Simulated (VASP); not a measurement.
Write the native input for VASP 6.6.1 that does the following.

| Quantity | Value |
| --- | --- |
| Task | single point |
| Functional | LDA |
| Potentials or basis | VASP PAW LDA potentials, release 64 (O_h, C_h, S) |
| Cutoff | 1000 eV |
| k mesh | 1 × 1 × 1 |
| Occupations | fermi-dirac, width 0.02 eV |
| Spin | no spin polarisation |
| Dipole correction | no |
| Further INCAR settings | LREAL = Auto; ALGO = Normal; EDIFF = 1e-06; NBANDS = 52 |

The structure of C2SO2 lies in POSCAR:

```
C2SO2
1.0
    5.7506720000      0.0000000000      0.0000000000
    0.0000000000      5.7506720000      0.0000000000
    0.0000000000      0.0000000000      5.7506720000
O C S
6 6 3
Direct
    0.7470779067      0.6349344911      0.0045559893
   -0.1505910961      0.8826968396      0.6825984859
    0.0497159289      0.1983246480      0.6432117846
    0.6944579694      0.5103229675      0.6415076360
    0.6334216245      0.0989797366      0.8694983821
    0.1892300587      0.0385172376      0.3065206988
    0.6357865655      0.5041497759      0.0970843060
    0.0304660047      0.8050189613      0.6612792383
    0.1029444907      0.3135111862      0.8071230632
    0.8257121950      0.5051583537      0.5046192862
    0.5349635660      0.1422094670      0.7078824875
    0.0063644736      0.0585670683      0.2237999316
    0.5604388496      0.3050426107      0.2678991255
    0.2863839217      0.7414785611      0.6370907609
    0.2348421193      0.4440872302      0.9947533088
```

These files were run (other wordings do the same):

INCAR

```
PREC     = Accurate       # precision mode
ENCUT    = 1000           # plane-wave cutoff, eV
EDIFF    = 1E-6           # SCF threshold, eV
ISMEAR   = -1             # smearing method
SIGMA    = 0.02           # smearing width, eV
LREAL    = Auto         
LASPH    = T              # aspherical terms in the spheres
NELM     = 120            # most SCF steps
ALGO     = Normal         # electronic algorithm
ISIF     = 2              # what is computed and relaxed
LWAVE    = F              # write WAVECAR
LCHARG   = F              # write CHGCAR
GGA      = CA             # functional
NBANDS   = 52             # bands
GGA_COMPAT= F
```

KPOINTS

```
Automatic mesh
0
Gamma
  1 1 1
```

Potentials or basis: VASP PAW LDA potentials, release 64 (O_h, C_h, S).

The run is started by

```bash
$ cat potpaw_LDA.64/O_h/POTCAR potpaw_LDA.64/C_h/POTCAR potpaw_LDA.64/S/POTCAR > POTCAR
$ mpirun -np 1 vasp_gam > vasp.out
```

Results of the run:

| Item | Value |
| --- | --- |
| Pressure | 21.3 GPa |
| Largest force | 7.227 eV/Å |

Caveat: the k points lie up to 1.09 Å⁻¹ apart, too coarse for converged energies, forces and pressures; the atoms stand as in a frame of molecular dynamics.

It took 38 s on 1 thread of Intel(R) Xeon(R) Platinum 8259CL CPU @ 2.50GHz (Skylake/Cascade Lake), on a shared host, peak memory 0.36 GiB.
